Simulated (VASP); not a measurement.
# Ca5Mg11O16 (P1) in VASP: notebook

Ca5Mg11O16 is run at these levels: PBEsol, HSE06; tasks: single point.

Everything below comes from runs of VASP 6.6.1. Logs are shortened: lines on timing, memory, paths and dates and some standing lists are left out, and cuts for length are marked.

### 1 The cell of the first run

The typed cell holds 64 atoms: a = 8.822 Å, b = 8.822 Å, c = 8.822 Å, α = 90.00°, β = 90.00°, γ = 90.00°.

### 2 Single point, PBEsol

INCAR

```
PREC = Accurate
ENCUT = 520
EDIFF = 1E-7
ISMEAR = -1
SIGMA = 0.05
LREAL = Auto
LASPH = True
NELM = 80
ALGO = Normal
ISIF = 2
LWAVE = False
LCHARG = False
GGA = PS
NBANDS = 206
```

KPOINTS

```
Automatic mesh
0
Gamma
  1 1 1
  0.5 0.5 0.5
```

POSCAR

```
Ca5Mg11O16
1.0
    8.8215863409      0.0000000000      0.0000000000
    0.0000000000      8.8215863409      0.0000000000
    0.0000000000      0.0000000000      8.8215863409
O Mg Ca
32 22 10
Direct
    0.2530420000      0.9930060000      0.0054760000
    0.2632700000      0.0090850000      0.4935310000
    0.2535090000      0.5093350000      0.0115360000
    0.2636010000      0.4928840000      0.4875560000
    0.7462130000      0.0088800000      0.0116690000
    0.7358300000      0.9921380000      0.4875680000
    0.7465950000      0.4919000000      0.0052930000
    0.7361860000      0.5082680000      0.4927560000
    0.9910970000      0.2505260000      0.0036180000
    0.0090850000      0.2507700000      0.4973620000
    0.0083750000      0.7507860000      0.0124940000
    0.9909630000      0.7507120000      0.4856220000
    0.5079700000      0.2505430000      0.0040630000
    0.4921770000      0.2506440000      0.4960850000
    0.4917810000      0.7508350000      0.0127850000
    0.5074400000      0.7504330000      0.4851920000
    0.0014970000      0.0041480000      0.2379710000
    0.0096150000      0.0137290000      0.7652240000
    0.9980730000      0.4970860000      0.2378140000
    0.9899860000      0.4874690000      0.7651420000
    0.4981550000      0.0043240000      0.2467360000
    0.4902120000      0.0141230000      0.7554790000
    0.5013530000      0.4968810000      0.2465120000
    0.5094920000      0.4868320000      0.7553180000
    0.2497940000      0.2493530000      0.2574660000
    0.2496000000      0.2416860000      0.7411240000
    0.2497760000      0.7526810000      0.2422710000
    0.2496940000      0.7623360000      0.7585230000
    0.7499150000      0.2518330000      0.2423970000
    0.7502910000      0.2591640000      0.7593890000
    0.7496700000      0.7486480000      0.2565520000
    0.7500580000      0.7385190000      0.7400330000
    0.0033750000      0.0040850000      0.0059870000
    0.9956710000      0.4961640000      0.0059340000
    0.4972150000      0.0042920000      0.0073290000
    0.4976090000      0.0050710000      0.4889160000
    0.5026800000      0.4962030000      0.0073180000
    0.5016520000      0.4966290000      0.4888050000
    0.2549650000      0.2481450000      0.4958340000
    0.2509350000      0.7530170000      0.0086810000
    0.7485980000      0.2520420000      0.0047830000
    0.7439370000      0.7474850000      0.4902190000
    0.2532980000      0.0018130000      0.2464850000
    0.2532660000      0.0059510000      0.7554190000
    0.2536970000      0.4997460000      0.2470170000
    0.7457920000      0.0018090000      0.2472160000
    0.7462000000      0.4990590000      0.2465660000
    0.7463460000      0.4945390000      0.7567130000
    0.9993850000      0.2505500000      0.2442150000
    0.9990090000      0.2505260000      0.7590350000
    0.0000990000      0.7506340000      0.2453670000
    0.4997890000      0.2505730000      0.2485950000
    0.4996630000      0.2504510000      0.7514370000
    0.4997340000      0.7506060000      0.2484400000
    0.0024620000      0.0027410000      0.4951410000
    0.9971950000      0.4989530000      0.4950410000
    0.2503150000      0.2495050000      0.0026910000
    0.2538410000      0.7530030000      0.4934660000
    0.7464080000      0.2525290000      0.4979110000
    0.7492780000      0.7489250000      0.0057810000
    0.2526470000      0.4966970000      0.7521030000
    0.7468950000      0.0043290000      0.7525640000
    0.0000070000      0.7505420000      0.7548940000
    0.4999500000      0.7504250000      0.7494050000
```

Potentials or basis: VASP PAW PBE potentials, release 64 (O, Mg, Ca_sv).

The run is started by

```console
$ cat potpaw_PBE.64/O/POTCAR potpaw_PBE.64/Mg/POTCAR potpaw_PBE.64/Ca_sv/POTCAR > POTCAR
$ mpirun -np 1 vasp_std > vasp.out
```

OUTCAR:

```text
PREC = Accurate
   ENCUT = 520
   EDIFF = 1E-7
   ISMEAR = -1
   LREAL = Auto
   LASPH = True
   NELM = 80
   ISIF = 2
   GGA = PS

 ion  position               nearest neighbor table
   1  0.253  0.993  0.005-  40 2.12  43 2.13  35 2.16  33 2.20  44 2.21  57 2.26
   2  0.263  0.009  0.494-  36 2.07  39 2.11  43 2.18  58 2.26  55 2.30  44 2.31
   3  0.254  0.509  0.012-  45 2.08  40 2.15  37 2.20  34 2.28  61 2.29  57 2.29
   4  0.264  0.493  0.488-  38 2.10  45 2.12  39 2.16  58 2.30  61 2.34  56 2.35
   5  0.746  0.009  0.012-  46 2.08  41 2.15  35 2.20  33 2.27  62 2.29  60 2.29
   6  0.736  0.992  0.488-  36 2.10  46 2.12  42 2.16  59 2.30  62 2.34  55 2.35
[... 76 lines left out ...]
  58  0.254  0.753  0.493-  27 2.22  16 2.24   2 2.26   4 2.30  12 2.32  28 2.34  54 3.06  43 3.09
                            36 3.09  45 3.12  55 3.13  51 3.13  64 3.13  38 3.15  44 3.21
  59  0.746  0.253  0.498-  14 2.24  29 2.25   8 2.26   6 2.30  30 2.31  10 2.32  38 3.05  52 3.09
                            36 3.10  56 3.10  47 3.11  53 3.12  48 3.13  46 3.13  62 3.14  55 3.16
  60  0.749  0.749  0.006-  31 2.21   7 2.27  15 2.27  11 2.29   5 2.29  32 2.35  51 3.06  47 3.06
                            54 3.07  46 3.08  34 3.11  37 3.11  63 3.13  48 3.14  64 3.15  35 3.17
  61  0.253  0.497  0.752-  26 2.25  24 2.27   3 2.29  20 2.32   4 2.34  28 2.34  53 3.08  57 3.11
                            50 3.12  64 3.13  39 3.15  37 3.15  63 3.16  34 3.19  38 3.20  40 3.20
  62  0.747  0.004  0.753-  30 2.25  22 2.27   5 2.29  18 2.32   6 2.34  32 2.35  53 3.08  50 3.11
                            41 3.12  64 3.12  59 3.14  35 3.15  63 3.16  60 3.17  33 3.18  36 3.20
  63  0.000  0.751  0.755-  28 2.21  32 2.21  11 2.27  20 2.32  18 2.33  12 2.38  60 3.13  33 3.15
                            40 3.15  34 3.15  61 3.16  62 3.16  44 3.17  48 3.18  42 3.25
  64  0.500  0.750  0.749-  32 2.21  28 2.21  15 2.32  24 2.33  22 2.33  16 2.33  62 3.12  61 3.13
                            58 3.13  44 3.13  48 3.13  42 3.14  60 3.15  40 3.17  35 3.19  37 3.19

  LATTYP: Found a simple cubic cell.
 ALAT       =     8.8215863409

  Lattice vectors:

 A1 = (   8.8215863409,   0.0000000000,   0.0000000000)
 A2 = (   0.0000000000,   8.8215863409,   0.0000000000)
 A3 = (   0.0000000000,   0.0000000000,   8.8215863409)

Analysis of symmetry for initial positions (statically):
=====================================================================
 Subroutine PRICEL returns:
 Original cell was already a primitive cell.

 Routine SETGRP: Setting up the symmetry group for a
 simple cubic supercell.

 Subroutine GETGRP returns: Found  1 space group operations
 (whereof  1 operations were pure point group operations)
 out of a pool of 48 trial point group operations.

The static configuration has the point symmetry C_1 .

Analysis of symmetry for dynamics (positions and initial velocities):
[... 221 lines left out ...]
   PSTRESS=    0.0 pullay stress
   NELECT =     336.0000    total number of electrons
   NUPDOWN=      -1.0000    fix difference up-down
   EMIN   =  10.00;   EMAX   =-10.00  energy-range for DOS
   EFERMI =   0.00;   METHOD = LEGACY
   ISMEAR =    -1;   SIGMA  =   0.05  broadening in eV -4-tet -1-fermi 0-gaus
   EFERMI_NEDOS =   21; number of points for ismear=-14 and -15
   IALGO  =     38    algorithm
   IMIX   =      4    mixing-type and parameters
     AMIX     =   0.40;   BMIX     =  1.00
     AMIX_MAG =   1.60;   BMIX_MAG =  1.00
  volume/ion in A,a.u.               =      10.73        72.39
  Fermi-wavevector in a.u.,A,eV,Ry     =   1.290153  2.438036 22.646828  1.664495
  Thomas-Fermi vector in A             =   2.422002
   LORBIT       =      0    0 simple, 1 ext, 2 COOP (PROOUT), +10 PAW based schemes
   GGA     = PS    functional components
   LHFCALC =     F    Hartree Fock is set to
   AEXX    =    0.0000 exact exchange contribution
   IVDW    =     0    specifies the selected vdW correction
   LEPSILON=     F    determine dielectric tensor
   LRPA    =     F    only Hartree local field effects (RPA)
 non-spin polarized calculation
  energy-cutoff  :      520.00
  volume of cell :      686.50
 maximum number of plane-waves:     18504
 NGX is ok and might be reduce to    64

 number of electron     336.0000026 magnetization

 Free energy of the ion-electron system (eV)
  ---------------------------------------------------
  ext. energy  EPLUGINS =         0.00000000
  ---------------------------------------------------
  free energy    TOTEN  =      -404.33156138 eV

  energy without entropy =     -404.33156138  energy(sigma->0) =     -404.33156138

 E-fermi :   3.6946     XC(G=0): -11.1116

 val. band max:        2.4183952294   @ k =   0.5000   0.5000   0.5000
 cond. band min:       8.1963710772   @ k =   0.5000   0.5000   0.5000
 fundamental gap:      5.7779758478
 Fermi energy:         3.6946074711

 k-point     1 :       0.5000    0.5000    0.5000
  band No.  band energies     occupation
      1     -34.2193      2.00000
      2     -34.2120      2.00000
      3     -34.0117      2.00000
      4     -33.9762      2.00000
      5     -33.9561      2.00000
      6     -33.9369      2.00000
[... 172 lines left out ...]
    179       9.1419      0.00000
    180       9.1663      0.00000
 [bands above 180 left out]

------------------------ aborting loop because EDIFF is reached ----------------------------------------

  FORCE on cell =-STRESS in cart. coord.  units (eV):
  Direction    XX          YY          ZZ          XY          YZ          ZX
  --------------------------------------------------------------------------------------
  -------------------------------------------------------------------------------------
  Total        0.8771068      0.8214286     -1.2604327     -0.0026312      0.2516692      0.0476628
  in kB        2.0470243      1.9170805     -2.9416445     -0.0061408      0.5873549      0.1112372
  external PRESSURE =       0.3408201 kB  Pullay stress =       0.0000000 kB

 VOLUME and BASIS-vectors are now :
 -----------------------------------------------------------------------------
  energy-cutoff  :      520.00
  volume of cell :      686.50
      direct lattice vectors                 reciprocal lattice vectors
     8.821586341  0.000000000  0.000000000     0.113358296  0.000000000  0.000000000
     0.000000000  8.821586341  0.000000000     0.000000000  0.113358296  0.000000000
     0.000000000  0.000000000  8.821586341     0.000000000  0.000000000  0.113358296

 POSITION                                       TOTAL-FORCE (eV/Angst)
 -----------------------------------------------------------------------------------
      2.23223      8.75989      0.04831        -0.002098     -0.050111     -0.000028
      2.32246      0.08014      4.35373         0.041731      0.047851      0.001118
      2.23635      4.49314      0.10177         0.001199      0.050109      0.042913
      2.32538      4.34802      4.30102         0.038764     -0.046647     -0.039255
      6.58278      0.07834      0.10294        -0.000687      0.045124      0.043810
      6.49119      8.75223      4.30112        -0.039875     -0.048971     -0.039228
[... 56 lines left out ...]
      0.00006      6.62097      6.65936        -0.001185      0.000284     -0.012385
      4.41035      6.61994      6.61094        -0.000222      0.000264     -0.003840
 -----------------------------------------------------------------------------------
    total drift:                               -0.005806      0.002552      0.009834

  FREE ENERGIE OF THE ION-ELECTRON SYSTEM (eV)
  ---------------------------------------------------
  free  energy   TOTEN  =      -404.3315613774 eV

  energy  without entropy=     -404.3315613773  energy(sigma->0) =     -404.33156138
```

Wall time 10 min (1 thread of Intel Xeon 8481C, shared host); peak memory 0.75 GiB.

What came out:

```
Free energy            : -404.3316 eV
Pressure               : 0.0 GPa
Largest force          : 0.074 eV/Å
Band gap on the k mesh : 5.78 eV
```

Forces in eV/Å, atoms in the order of the input:
```
O   -0.002 -0.050  0.000
O    0.042  0.048  0.001
O    0.001  0.050  0.043
O    0.039 -0.047 -0.039
O   -0.001  0.045  0.044
O   -0.040 -0.049 -0.039
O    0.003 -0.044  0.000
O   -0.044  0.048 -0.001
O   -0.044  0.000  0.001
O    0.047  0.000 -0.001
O    0.047 -0.001  0.043
O   -0.050 -0.001 -0.041
O    0.046  0.000  0.000
O   -0.049 -0.001 -0.001
O   -0.048  0.000  0.037
O    0.051 -0.002 -0.035
O   -0.002 -0.001 -0.042
O    0.046  0.042  0.037
O    0.003  0.002 -0.043
O   -0.044 -0.043  0.038
O    0.002 -0.002 -0.001
O   -0.051  0.042  0.000
O   -0.002  0.001 -0.002
O    0.049 -0.042  0.002
O   -0.002  0.001  0.051
O   -0.003 -0.050 -0.048
O   -0.003  0.001 -0.050
O    0.001  0.047  0.047
O    0.004  0.001 -0.045
O    0.002  0.049  0.042
O    0.004  0.002  0.056
O    0.001 -0.050 -0.049
Mg   0.004  0.005  0.003
Mg  -0.005 -0.004  0.002
Mg  -0.003  0.004  0.008
Mg  -0.003  0.004 -0.007
Mg   0.004 -0.004  0.007
Mg   0.003 -0.003 -0.007
Mg   0.005 -0.001 -0.004
Mg   0.001  0.004  0.007
Mg   0.001  0.005  0.002
Mg  -0.002 -0.001 -0.005
Mg   0.004  0.000 -0.004
Mg   0.000  0.005  0.003
Mg   0.004  0.001 -0.001
Mg  -0.004  0.001 -0.001
Mg  -0.003 -0.002 -0.004
Mg   0.000 -0.005  0.004
Mg  -0.002  0.000 -0.007
Mg  -0.001 -0.001  0.007
Mg   0.000 -0.001 -0.002
Mg   0.001  0.000 -0.001
Mg   0.000  0.000  0.001
Mg   0.000  0.000  0.000
Ca  -0.005 -0.009  0.015
Ca   0.004  0.008  0.015
Ca  -0.004  0.002 -0.009
Ca  -0.011 -0.004  0.017
Ca   0.009 -0.005  0.009
Ca   0.003  0.002 -0.017
Ca  -0.007  0.012 -0.007
Ca   0.009 -0.012 -0.008
Ca  -0.001  0.000 -0.012
Ca   0.000  0.000 -0.004
```

Levels at points of the mesh, in eV from the valence-band top:
```csv
k point,band 165,band 166,band 167,band 168,band 169,band 170,band 171,band 172
"(0.50, 0.50, 0.50)",-0.02,-0.01,-0.01,0.00,5.78,6.01,6.06,6.16
```

Caveat: the k points lie up to 0.71 Å⁻¹ apart; the PAW data sets were made with another functional, which shifts forces and pressure a little; a shifted mesh leaves out Γ, where band edges can lie.

### 3 Single point, HSE06

POSCAR, as its differences from that of step 2:

```diff
@@ -2,5 +2,5 @@
 1.0
-    8.8215863409      0.0000000000      0.0000000000
-    0.0000000000      8.8215863409      0.0000000000
-    0.0000000000      0.0000000000      8.8215863409
+    8.8215860000      0.0000000000      0.0000000000
+    0.0000000000      8.8215860000      0.0000000000
+    0.0000000000      0.0000000000      8.8215860000
 O Mg Ca
```

INCAR.step1

```
ALGO = Normal ; EDIFF = 1E-5
ENCUT = 520 ; GGA = PE
GGA_COMPAT = F ; ISIF = 2
ISMEAR = -1 ; LASPH = T
LCHARG = F ; LREAL = Auto
LWAVE = T ; NBANDS = 206
NCORE = 4 ; NELM = 120
PREC = Accurate ; SIGMA = 0.05
```

INCAR.step2

```
ALGO = Normal ; EDIFF = 1E-6
ENCUT = 520 ; GGA = PE
GGA_COMPAT = F ; HFSCREEN = 0.2079
ISIF = 2 ; ISMEAR = -1
ISTART = 1 ; LASPH = T
LCHARG = F ; LHFCALC = T
LREAL = Auto ; LWAVE = F
NBANDS = 206 ; NCORE = 4
NELM = 120 ; PREC = Accurate
PRECFOCK = Fast ; SIGMA = 0.05
```

KPOINTS

```
k-points
0
Gamma
  1 1 1
```

Potentials or basis: VASP PAW PBE potentials, release 64 (O, Mg, Ca_sv).

The run is started by

```console
$ cat potpaw_PBE.64/O/POTCAR potpaw_PBE.64/Mg/POTCAR potpaw_PBE.64/Ca_sv/POTCAR > POTCAR
$ cp INCAR.step1 INCAR
$ mpirun -np 4 vasp_gam > vasp.out
$ cp INCAR.step2 INCAR
$ mpirun -np 4 vasp_gam > vasp.out
```

OUTCAR:

```text
EDIFF = 1E-6
   ENCUT = 520
   GGA = PE
   HFSCREEN = 0.2079
   ISIF = 2
   ISMEAR = -1
   ISTART = 1
   LASPH = T
   LHFCALC = T
   LREAL = Auto
   NELM = 120
   PREC = Accurate
   PRECFOCK = Fast

 ion  position               nearest neighbor table
   1  0.253  0.993  0.005-  40 2.12  43 2.13  35 2.16  33 2.20  44 2.21  57 2.26
   2  0.263  0.009  0.494-  36 2.07  39 2.11  43 2.18  58 2.26  55 2.30  44 2.31
   3  0.254  0.509  0.012-  45 2.08  40 2.15  37 2.20  34 2.28  61 2.29  57 2.29
   4  0.264  0.493  0.488-  38 2.10  45 2.12  39 2.16  58 2.30  61 2.34  56 2.35
   5  0.746  0.009  0.012-  46 2.08  41 2.15  35 2.20  33 2.27  62 2.29  60 2.29
   6  0.736  0.992  0.488-  36 2.10  46 2.12  42 2.16  59 2.30  62 2.34  55 2.35
[... 76 lines left out ...]
  58  0.254  0.753  0.493-  27 2.22  16 2.24   2 2.26   4 2.30  12 2.32  28 2.34  54 3.06  43 3.09
                            36 3.09  45 3.12  55 3.13  51 3.13  64 3.13  38 3.15  44 3.21
  59  0.746  0.253  0.498-  14 2.24  29 2.25   8 2.26   6 2.30  30 2.31  10 2.32  38 3.05  52 3.09
                            36 3.10  56 3.10  47 3.11  53 3.12  48 3.13  46 3.13  62 3.14  55 3.16
  60  0.749  0.749  0.006-  31 2.21   7 2.27  15 2.27  11 2.29   5 2.29  32 2.35  51 3.06  47 3.06
                            54 3.07  46 3.08  34 3.11  37 3.11  63 3.13  48 3.14  64 3.15  35 3.17
[... 311 lines left out ...]
      3     -37.8570      2.00000
      4     -37.8077      2.00000
      5     -37.7899      2.00000
      6     -37.7706      2.00000
[... 172 lines left out ...]
    179      10.4107      0.00000
    180      10.4345      0.00000
 [bands above 180 left out]

------------------------ aborting loop because EDIFF is reached ----------------------------------------

  FORCE on cell =-STRESS in cart. coord.  units (eV):
  Direction    XX          YY          ZZ          XY          YZ          ZX
  --------------------------------------------------------------------------------------
  -------------------------------------------------------------------------------------
  Total        3.4273811      3.3869920      0.2922325     -0.0069153      0.2453245      0.0429618
  in kB        7.9989497      7.9046882      0.6820230     -0.0161392      0.5725476      0.1002658
  external PRESSURE =       5.5285536 kB  Pullay stress =       0.0000000 kB

 VOLUME and BASIS-vectors are now :
 -----------------------------------------------------------------------------
  energy-cutoff  :      520.00
  volume of cell :      686.50
      direct lattice vectors                 reciprocal lattice vectors
     8.821586000  0.000000000  0.000000000     0.113358301  0.000000000  0.000000000
     0.000000000  8.821586000  0.000000000     0.000000000  0.113358301  0.000000000
     0.000000000  0.000000000  8.821586000     0.000000000  0.000000000  0.113358301

 POSITION                                       TOTAL-FORCE (eV/Angst)
 -----------------------------------------------------------------------------------
      2.23223      8.75989      0.04831        -0.008532     -0.118228     -0.011573
      2.32246      0.08014      4.35373         0.102660      0.104721      0.008040
      2.23635      4.49314      0.10177         0.005248      0.118714      0.099728
      2.32538      4.34802      4.30102         0.097319     -0.085828     -0.082377
      6.58278      0.07834      0.10294        -0.004076      0.094621      0.095551
      6.49119      8.75223      4.30112        -0.096634     -0.119000     -0.087092
[... 56 lines left out ...]
      0.00006      6.62097      6.65936        -0.004065     -0.000267      0.061412
      4.41035      6.61994      6.61094         0.001949      0.000656      0.023213
 -----------------------------------------------------------------------------------
    total drift:                               -0.004912     -0.000741      0.006936

  FREE ENERGIE OF THE ION-ELECTRON SYSTEM (eV)
  ---------------------------------------------------
  free  energy   TOTEN  =      -454.6657875667 eV

  energy  without entropy=     -454.6657875667  energy(sigma->0) =     -454.66578757
```

It took 7.4 min on 4 MPI ranks of Intel Xeon Platinum 8375C at 2.90GHz (Ice Lake), shared host; peak memory 0.41 GiB.

What came out:

| Quantity | Value |
| --- | --- |
| Free energy | -454.6658 eV |
| Pressure | 0.6 GPa |
| Largest force | 0.208 eV/Å |
| Band gap on the k mesh | 5.96 eV |

Forces on the atoms (eV/Å):
```
O   -0.009 -0.118 -0.012
O    0.103  0.105  0.008
O    0.005  0.119  0.100
O    0.097 -0.086 -0.082
O   -0.004  0.095  0.096
O   -0.097 -0.119 -0.087
O    0.010 -0.110 -0.021
O   -0.104  0.119 -0.004
O   -0.107  0.003 -0.013
O    0.122 -0.001 -0.010
O    0.104  0.003  0.090
O   -0.114 -0.002 -0.118
O    0.113  0.003 -0.003
O   -0.123 -0.006  0.005
O   -0.111  0.003  0.081
O    0.119 -0.006 -0.080
O   -0.016 -0.002 -0.110
O    0.098  0.096  0.094
O    0.016  0.002 -0.112
O   -0.099 -0.098  0.096
O    0.023 -0.009  0.008
O   -0.116  0.095  0.012
O   -0.023  0.007  0.006
O    0.116 -0.094  0.016
O    0.003  0.018  0.123
O   -0.007 -0.119 -0.106
O   -0.009 -0.016 -0.127
O   -0.019  0.122  0.057
O    0.008 -0.016 -0.120
O    0.015  0.121  0.091
O    0.000  0.019  0.139
O    0.019 -0.124 -0.166
Mg   0.022  0.017  0.055
Mg  -0.025 -0.022  0.054
Mg  -0.021  0.025  0.049
Mg  -0.027  0.028 -0.058
Mg   0.024 -0.030  0.049
Mg   0.022 -0.022 -0.058
Mg   0.024 -0.020 -0.024
Mg   0.004  0.015  0.056
Mg  -0.006  0.017  0.022
Mg  -0.029 -0.018 -0.048
Mg   0.024  0.002 -0.023
Mg   0.031  0.028  0.021
Mg   0.020 -0.004 -0.025
Mg  -0.020  0.007 -0.026
Mg  -0.024 -0.005 -0.019
Mg  -0.030 -0.034  0.028
Mg  -0.004  0.000 -0.039
Mg  -0.006 -0.001  0.036
Mg   0.003  0.000 -0.039
Mg   0.000  0.000 -0.003
Mg  -0.001  0.000  0.003
Mg   0.001  0.000 -0.001
Ca   0.014  0.004  0.018
Ca  -0.024 -0.005  0.019
Ca  -0.007 -0.018 -0.003
Ca   0.031  0.022 -0.035
Ca  -0.019  0.024  0.003
Ca   0.009 -0.014  0.044
Ca   0.010 -0.027  0.004
Ca  -0.010  0.027  0.005
Ca  -0.004  0.000  0.061
Ca   0.002  0.001  0.023
```

Stress tensor (GPa, compression positive):
```
0.80 0.00 0.01
0.00 0.79 0.06
0.01 0.06 0.07
```

Caveat: the k points lie up to 0.71 Å⁻¹ apart; the PAW data sets were made with another functional, which shifts forces and pressure a little. A k mesh can miss the band edges.
